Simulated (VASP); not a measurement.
# CoPtO2 (R-3m) in VASP: a series of runs

CoPtO2 is run at these levels: PBEsol; tasks: single point.

Program: VASP 6.6.1. These are calculated values, not measurements. Logs are shortened: lines on timing, memory, paths and dates and some standing lists are left out, and cuts for length are marked.

**1. The cell of the first run**

It takes space group R-3m (No. 166, trigonal). The conventional cell has a = 2.894 Å, b = 2.894 Å, c = 17.431 Å, α = 90.00°, β = 90.00°, γ = 120.00°. Within 2.5 Å of Co (site symmetry -3m) lie 6 O at 1.92 Å. Within 2.6 Å of Pt (site symmetry -3m) lie 2 O at 1.96 Å. Within 2.6 Å of O (site symmetry 3m) lie 3 Co at 1.92 Å and 1 Pt at 1.96 Å and 3 O at 2.53 Å.

**2. Single point, PBEsol (strain +0.030 along x and y, -0.015 along z)**

File INCAR:

```
SYSTEM = CoPtO2
  PREC = Accurate
  ENCUT = 520
  EDIFF = 1E-7
  ISMEAR = 0
  SIGMA = 0.15
  LREAL = .False.
  LASPH = .True.
  NELM = 60
  ALGO = Normal
  ISIF = 2
  LWAVE = .False.
  LCHARG = .False.
  GGA = PS
  NBANDS = 24
```

File KPOINTS:

```
Automatic mesh
0
Gamma
  18 18 18
  0 0 0
```

File POSCAR:

```
CoPtO2
1.0
    1.4472443081      0.8355668909      5.8103900715
   -1.4472443081      0.8355668909      5.8103900715
    0.0000000000     -1.6711337818      5.8103900715
Co Pt O
1 1 2
Direct
    0.5000000000      0.5000000000      0.5000000000
    0.0000000000      0.0000000000      0.0000000000
    0.8877632707      0.8877632707      0.8877632707
    0.1122367293      0.1122367293      0.1122367293
```

Potentials or basis: VASP PAW PBE potentials, release 64 (Co, Pt, O).

On the command line:

```sh
$ cat potpaw_PBE.64/Co/POTCAR potpaw_PBE.64/Pt/POTCAR potpaw_PBE.64/O/POTCAR > POTCAR
$ mpirun -np 1 vasp_std > vasp.out
```

OUTCAR:

```text
SYSTEM = CoPtO2
   PREC = Accurate
   ENCUT = 520
   EDIFF = 1E-7
   ISMEAR = 0
   LREAL = .False.
   LASPH = .True.
   NELM = 60
   ISIF = 2
   GGA = PS

 ion  position               nearest neighbor table
   1  0.500  0.500  0.500-   4 1.92   4 1.92   3 1.92   3 1.92   4 1.92   3 1.92
   2  0.000  0.000  0.000-   3 1.96   4 1.96
   3  0.888  0.888  0.888-   1 1.92   1 1.92   1 1.92   2 1.96
   4  0.112  0.112  0.112-   1 1.92   1 1.92   1 1.92   2 1.96

  LATTYP: Found a trigonal (rhomboedric) cell.
 ALAT       =     6.0459342454
 COS(alpha) =     0.8853994091

  Lattice vectors:

 A1 = (   1.4472443081,   0.8355668909,   5.8103900715)
 A2 = (  -1.4472443081,   0.8355668909,   5.8103900715)
 A3 = (   0.0000000000,  -1.6711337818,   5.8103900715)

Analysis of symmetry for initial positions (statically):
=====================================================================
 Subroutine PRICEL returns:
 Original cell was already a primitive cell.

 Routine SETGRP: Setting up the symmetry group for a
 trigonal (rhombohedral) supercell.

 Subroutine GETGRP returns: Found 12 space group operations
 (whereof 12 operations were pure point group operations)
 out of a pool of 12 trial point group operations.

The static configuration has the point symmetry D_3d.

Analysis of symmetry for dynamics (positions and initial velocities):
=====================================================================
 Subroutine PRICEL returns:
 Original cell was already a primitive cell.

 Routine SETGRP: Setting up the symmetry group for a
 trigonal (rhombohedral) supercell.

 Subroutine GETGRP returns: Found 12 space group operations
 (whereof 12 operations were pure point group operations)
 out of a pool of 12 trial point group operations.

The dynamic configuration has the point symmetry D_3d.

 Subroutine INISYM returns: Found 12 space group operations
 (whereof 12 operations are pure point group operations),
 and found     1 'primitive' translations

----------------------------------------------------------------------------------------

                                     Primitive cell

  volume of cell :      42.1580

  direct lattice vectors                    reciprocal lattice vectors
     1.447244308  0.835566891  5.810390071     0.345484171  0.199465379  0.057368495
    -1.447244308  0.835566891  5.810390071    -0.345484171  0.199465379  0.057368495
     0.000000000 -1.671133782  5.810390071     0.000000000 -0.398930758  0.057368495

  length of vectors
[... 82 lines left out ...]
   LSORBIT =      F    spin-orbit coupling
   LASPH  =      T    aspherical Exc in radial PAW
   ENCUT  =  520.0 eV  38.22 Ry    6.18 a.u.  11.24 11.24 11.24*2*pi/ulx,y,z
   NELM   =     60;   NELMIN=  2; NELMDL= -5     # of ELM steps
   EDIFF  = 0.1E-06   stopping-criterion for ELM
   LREAL  =      F    real-space projection
   EDIFFG = 0.1E-05   stopping-criterion for IOM
   NSW    =      0    number of steps for IOM
   IBRION =     -1    ionic relax: 0-MD 1-quasi-New 2-CG
   NFREE  =      0    steps in history (QN), initial steepest desc. (CG)
   ISIF   =      2    stress and relaxation
   ISYM   =      2    0-nonsym 1-usesym 2-fastsym
   POTIM  = 0.5000    time-step for ionic-motion
   TEBEG  =    0.0;   TEEND  =   0.0 temperature during run
   PSTRESS=    0.0 pullay stress
   NELECT =      31.0000    total number of electrons
   NUPDOWN=      -1.0000    fix difference up-down
   EMIN   =  10.00;   EMAX   =-10.00  energy-range for DOS
   EFERMI =   0.00;   METHOD = LEGACY
   ISMEAR =     0;   SIGMA  =   0.15  broadening in eV -4-tet -1-fermi 0-gaus
   EFERMI_NEDOS =   21; number of points for ismear=-14 and -15
   IALGO  =     38    algorithm
   IMIX   =      4    mixing-type and parameters
     AMIX     =   0.40;   BMIX     =  1.00
     AMIX_MAG =   1.60;   BMIX_MAG =  1.00
  volume/ion in A,a.u.               =      10.54        71.12
  Fermi-wavevector in a.u.,A,eV,Ry     =   1.477641  2.792336 29.707262  2.183422
  Thomas-Fermi vector in A             =   2.592020
   LORBIT       =      0    0 simple, 1 ext, 2 COOP (PROOUT), +10 PAW based schemes
   GGA     = PS    functional components
   LHFCALC =     F    Hartree Fock is set to
   AEXX    =    0.0000 exact exchange contribution
   IVDW    =     0    specifies the selected vdW correction
   LEPSILON=     F    determine dielectric tensor
   LRPA    =     F    only Hartree local field effects (RPA)
 non-spin polarized calculation
 Gauss-broadening in eV      SIGMA  =   0.15
  energy-cutoff  :      520.00
  volume of cell :       42.16
 maximum number of plane-waves:      1175
 NGX is ok and might be reduce to    48
   NGX = 23   NGY = 23   NGZ = 23

 number of electron      31.0000005 magnetization

 Free energy of the ion-electron system (eV)
  ---------------------------------------------------
  ext. energy  EPLUGINS =         0.00000000
  ---------------------------------------------------
  free energy    TOTEN  =       -28.63324784 eV

  energy without entropy =      -28.62700259  energy(sigma->0) =      -28.63012521

 E-fermi :   8.0266     XC(G=0): -12.7647

 val. band max:        7.9964478659   @ k =   0.5000   0.5000   0.0000
 cond. band min:       8.2800050091   @ k =   0.4444   0.3889   0.0000
 fundamental gap:      0.2835571433
 Fermi energy:         8.0266270030

 k-point     1 :       0.0000    0.0000    0.0000
  band No.  band energies     occupation
      1     -13.2085      2.00000
      2     -11.2362      2.00000
      3      -1.4075      2.00000
      4       1.3912      2.00000
      5       1.6436      2.00000
      6       1.6436      2.00000
[... 637 lines left out ...]
     23      21.2898      0.00000
     24      22.5376      0.00000

 [... further k-points ...]
[... 5 lines left out ...]
  --------------------------------------------------------------------------------------
  -------------------------------------------------------------------------------------
  Total       -3.5020454     -3.5020454      1.0279538      0.0000000     -0.0000000     -0.0000000
  in kB     -133.0922437   -133.0922437     39.0665067      0.0000000     -0.0000000     -0.0000000
  external PRESSURE =     -75.7059935 kB  Pullay stress =       0.0000000 kB

 VOLUME and BASIS-vectors are now :
 -----------------------------------------------------------------------------
  energy-cutoff  :      520.00
  volume of cell :       42.16
      direct lattice vectors                 reciprocal lattice vectors
     1.447244308  0.835566891  5.810390071     0.345484171  0.199465379  0.057368495
    -1.447244308  0.835566891  5.810390071    -0.345484171  0.199465379  0.057368495
     0.000000000 -1.671133782  5.810390071     0.000000000 -0.398930758  0.057368495

 POSITION                                       TOTAL-FORCE (eV/Angst)
 -----------------------------------------------------------------------------------
      0.00000      0.00000      8.71559         0.000000      0.000000      0.000000
      0.00000      0.00000      0.00000         0.000000     -0.000000      0.000000
      0.00000      0.00000     15.47475         0.000000     -0.000000     -0.718853
      0.00000      0.00000      1.95642         0.000000     -0.000000      0.718853
 -----------------------------------------------------------------------------------
    total drift:                               -0.000000     -0.000000      0.000000

  FREE ENERGIE OF THE ION-ELECTRON SYSTEM (eV)
  ---------------------------------------------------
  free  energy   TOTEN  =       -28.6332478353 eV

  energy  without entropy=      -28.6270025853  energy(sigma->0) =      -28.63012521
```

stdout:

```text
POSCAR found type information on POSCAR CoPtO
 POSCAR found :  3 types and       4 ions
 scaLAPACK will be used
 -----------------------------------------------------------------------------
|                                                                             |
|                                                                             |
|     You enforced a specific xc type in the INCAR file but a different       |
|     I HOPE YOU KNOW WHAT YOU ARE DOING!                                     |
|                                                                             |
 -----------------------------------------------------------------------------

 LDA part: xc-table for (Slater+PW92), standard interpolation
 POSCAR, INCAR and KPOINTS ok, starting setup
 FFT: planning ... GRIDC
 FFT: planning ... GRID_SOFT
 FFT: planning ... GRID
 WAVECAR not read
 entering main loop
```

It took 42 min on 1 thread of Intel Xeon Platinum 8488C (Sapphire Rapids), shared host; peak memory 0.81 GiB.

What came out:

| Item | Value |
| --- | --- |
| Free energy | -28.6332 eV |
| Pressure | -7.6 GPa |
| Largest force | 0.719 eV/Å |
| Band gap on the k mesh | zero (an odd number of electrons rules out a gap without spin polarisation) |

Forces on the atoms (eV/Å):
```
Co   0.000  0.000  0.000
Pt   0.000  0.000  0.000
O    0.000  0.000 -0.719
O    0.000  0.000  0.719
```

Levels at points of the mesh, in eV from the Fermi level:
| k point | band 13 | band 14 | band 15 | band 16 | band 17 | band 18 | band 19 | band 20 |
| --- | --- | --- | --- | --- | --- | --- | --- | --- |
| (0.00, 0.00, 0.00) | -1.75 | -1.42 | -1.42 | -1.07 | 2.02 | 2.02 | 3.32 | 5.44 |
| (0.50, 0.00, 0.00) | -1.00 | -0.79 | -0.03 | 1.02 | 1.36 | 1.53 | 2.64 | 7.10 |
| (0.50, 0.50, 0.00) | -0.98 | -0.84 | -0.03 | 0.29 | 1.88 | 2.23 | 2.64 | 7.86 |
| (0.50, 0.50, 0.50) | -1.53 | -0.56 | -0.48 | -0.48 | 1.49 | 1.49 | 4.53 | 4.77 |

Caveat: the cell differs from its parent crystal (strain +0.030 along x and y, -0.015 along z); the stress differs along the axes, from -13 to 4 GPa; the PAW data sets were made with another functional, which shifts forces and pressure a little; spin-orbit coupling is left out, which moves the levels of the heavy elements; an odd number of electrons without spin polarisation forces a metal; a magnetic or distorted state may lie lower; the run has no spin polarisation; semilocal functionals often make such compounds metallic where correlation or magnetic order opens a gap, which also shifts bond lengths. Spin polarisation is off, so any magnetic state and its effect on volume and gap are missing.

**3. Single point, PBEsol (strain +0.015 along x and y, +0.015 along z)**

File INCAR:

```
PREC     = Accurate       # precision mode
ENCUT    = 520            # plane-wave cutoff, eV
EDIFF    = 1E-6           # SCF threshold, eV
ISMEAR   = 0              # smearing method
SIGMA    = 0.15           # smearing width, eV
LREAL    = F              # projectors in reciprocal space
LASPH    = T              # aspherical terms in the spheres
NELM     = 80             # most SCF steps
ALGO     = Normal         # electronic algorithm
ISIF     = 2              # what is computed and relaxed
LWAVE    = F              # write WAVECAR
LCHARG   = F              # write CHGCAR
GGA      = PS             # functional
NBANDS   = 24             # bands
```

File KPOINTS:

```
regular mesh
0
Gamma
  18 18 18
```

File POSCAR:

```
CoPtO2
1.0
    1.4261679347      0.8233984410      5.9873562665
   -1.4261679347      0.8233984410      5.9873562665
    0.0000000000     -1.6467968820      5.9873562665
Co Pt O
1 1 2
Direct
    0.5000000000      0.5000000000      0.5000000000
    0.0000000000      0.0000000000      0.0000000000
    0.8877632707      0.8877632707      0.8877632707
    0.1122367293      0.1122367293      0.1122367293
```

Potentials or basis: VASP PAW PBE potentials, release 64 (Co, Pt, O).

On the command line:

```sh
$ cat potpaw_PBE.64/Co/POTCAR potpaw_PBE.64/Pt/POTCAR potpaw_PBE.64/O/POTCAR > POTCAR
$ mpirun -np 1 vasp_std > vasp.out
```

OUTCAR:

```text
PREC = Accurate
   ENCUT = 520
   EDIFF = 1E-6
   ISMEAR = 0
   LREAL = F
   LASPH = T
   NELM = 80
   ISIF = 2
   GGA = PS

 ion  position               nearest neighbor table
   1  0.500  0.500  0.500-   4 1.92   3 1.92   4 1.92   4 1.92   3 1.92   3 1.92
   2  0.000  0.000  0.000-   3 2.02   4 2.02
   3  0.888  0.888  0.888-   1 1.92   1 1.92   1 1.92   2 2.02
   4  0.112  0.112  0.112-   1 1.92   1 1.92   1 1.92   2 2.02

  LATTYP: Found a trigonal (rhomboedric) cell.
 ALAT       =     6.2097000759
[... 839 lines left out ...]
     23      21.6025      0.00000
     24      22.0978      0.00000

 [... further k-points ...]
[... 5 lines left out ...]
  --------------------------------------------------------------------------------------
  -------------------------------------------------------------------------------------
  Total       -2.6318636     -2.6318636     -3.3635060      0.0000000      0.0000000      0.0000000
  in kB      -99.9555461    -99.9555461   -127.7425950      0.0000000      0.0000000      0.0000000
  external PRESSURE =    -109.2178957 kB  Pullay stress =       0.0000000 kB

 VOLUME and BASIS-vectors are now :
 -----------------------------------------------------------------------------
  energy-cutoff  :      520.00
  volume of cell :       42.19
      direct lattice vectors                 reciprocal lattice vectors
     1.426167935  0.823398441  5.987356266     0.350589848  0.202413143  0.055672874
    -1.426167935  0.823398441  5.987356266    -0.350589848  0.202413143  0.055672874
     0.000000000 -1.646796882  5.987356266     0.000000000 -0.404826287  0.055672874

 POSITION                                       TOTAL-FORCE (eV/Angst)
 -----------------------------------------------------------------------------------
      0.00000      0.00000      8.98103         0.000000     -0.000000      0.000000
      0.00000      0.00000      0.00000         0.000000     -0.000000     -0.000000
      0.00000      0.00000     15.94606         0.000000      0.000000     -0.079496
      0.00000      0.00000      2.01600         0.000000      0.000000      0.079496
 -----------------------------------------------------------------------------------
    total drift:                               -0.000000     -0.000000      0.000000

  FREE ENERGIE OF THE ION-ELECTRON SYSTEM (eV)
  ---------------------------------------------------
  free  energy   TOTEN  =       -28.6851633793 eV

  energy  without entropy=      -28.6758889375  energy(sigma->0) =      -28.68052616
```

OSZICAR:

```text
N       E                     dE             d eps       ncg     rms          rms(c)
DAV:   1     0.232800052391E+03    0.23280E+03   -0.15048E+04 28160   0.142E+03
DAV:   2    -0.160374066409E+02   -0.24884E+03   -0.22340E+03 30440   0.339E+02
DAV:   3    -0.334134674793E+02   -0.17376E+02   -0.16885E+02 34320   0.100E+02
DAV:   4    -0.336727681659E+02   -0.25930E+00   -0.25913E+00 31760   0.126E+01
DAV:   5    -0.336787030834E+02   -0.59349E-02   -0.59346E-02 35768   0.191E+00    0.261E+01
DAV:   6    -0.364969344202E+02   -0.28182E+01   -0.29005E+01 32616   0.965E+01    0.377E+01
DAV:   7    -0.296430304665E+02    0.68539E+01   -0.21826E+01 36008   0.118E+02    0.154E+01
DAV:   8    -0.286880661649E+02    0.95496E+00   -0.44443E+00 37128   0.200E+01    0.543E+00
DAV:   9    -0.286896683590E+02   -0.16022E-02   -0.37543E-01 30568   0.490E+00    0.165E+00
DAV:  10    -0.286867854989E+02    0.28829E-02   -0.12470E-02 40040   0.121E+00    0.675E-01
DAV:  11    -0.286858434379E+02    0.94206E-03   -0.42119E-03 39848   0.689E-01    0.384E-01
DAV:  12    -0.286853108737E+02    0.53256E-03   -0.41837E-04 41752   0.322E-01    0.193E-01
DAV:  13    -0.286851636665E+02    0.14721E-03   -0.30088E-04 42760   0.255E-01    0.364E-02
DAV:  14    -0.286851659118E+02   -0.22453E-05   -0.26473E-05 30064   0.371E-02    0.217E-02
DAV:  15    -0.286851634763E+02    0.24355E-05   -0.15484E-06 26400   0.245E-02    0.724E-03
DAV:  16    -0.286851633793E+02    0.96994E-07   -0.17742E-06 26560   0.172E-02
   1 F= -.28685163E+02 E0= -.28680526E+02  d E =-.927444E-02
```

Wall time 31 min (1 thread of Intel Xeon Platinum 8488C (Sapphire Rapids), shared host); peak memory 0.81 GiB.

What came out:

* Free energy: -28.6852 eV
* Pressure: -10.9 GPa
* Largest force: 0.079 eV/Å
* Band gap on the k mesh: zero (an odd number of electrons rules out a gap without spin polarisation)

Forces on the atoms (eV/Å):
```
Co   0.000  0.000  0.000
Pt   0.000  0.000  0.000
O    0.000  0.000 -0.079
O    0.000  0.000  0.079
```

Caveat: the cell differs from its parent crystal (strain +0.015 along x and y, +0.015 along z); the cell stands under tension; the PAW data sets were made with another functional, which shifts forces and pressure a little; spin-orbit coupling is left out, which moves the levels of the heavy elements; an odd number of electrons without spin polarisation forces a metal; a magnetic or distorted state may lie lower; the run has no spin polarisation; semilocal functionals often make such compounds metallic where correlation or magnetic order opens a gap, which also shifts bond lengths.

(Continued in part 2 of 2.)

The gap in the log of VASP goes by the Fermi energy; the results here count the filled bands.